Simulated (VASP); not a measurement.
Input of a VASP 6.6.1 run:

Contents of INCAR:

```
ALGO = Normal ; EDIFF = 1E-6
ENCUT = 600 ; GGA = CA
GGA_COMPAT = F ; ISIF = 2
ISMEAR = 0 ; LASPH = T
LCHARG = F ; LREAL = F
LWAVE = F ; NBANDS = 19
NELM = 120 ; PREC = Accurate
SIGMA = 0.01
```

The input KPOINTS:

```
k-points
0
Gamma
  4 4 4
```

File POSCAR:

```
RaF2
1.0
    0.0000000000      3.1840005424      3.1840005424
    3.1840005424      0.0000000000      3.1840005424
    3.1840005424      3.1840005424      0.0000000000
Ra F
1 2
Direct
    0.0000000000      0.0000000000      0.0000000000
    0.2500000000      0.2500000000      0.2500000000
    0.7500000000      0.7500000000      0.7500000000
```

Potentials or basis: VASP PAW LDA potentials, release 64 (Ra_sv, F).

Launch:

```bash
$ cat potpaw_LDA.64/Ra_sv/POTCAR potpaw_LDA.64/F/POTCAR > POTCAR
$ mpirun -np 1 vasp_std > vasp.out
```

Task: What does it give for the band gap on the k mesh?

Result: 5.72 eV (least direct gap 5.90 eV).

Task: Predict the pressure.

Result: -3.6 GPa.

Caveat: the k points lie up to 0.43 Å⁻¹ apart; spin-orbit coupling is left out, which moves the levels of the heavy elements. A k mesh can miss the band edges.

Run time: the LDA single point behind this (3 atoms in its input) needed 16 s (wall time) on one MPI rank of Intel Xeon Platinum 8488C (Sapphire Rapids). The host was shared with other jobs.
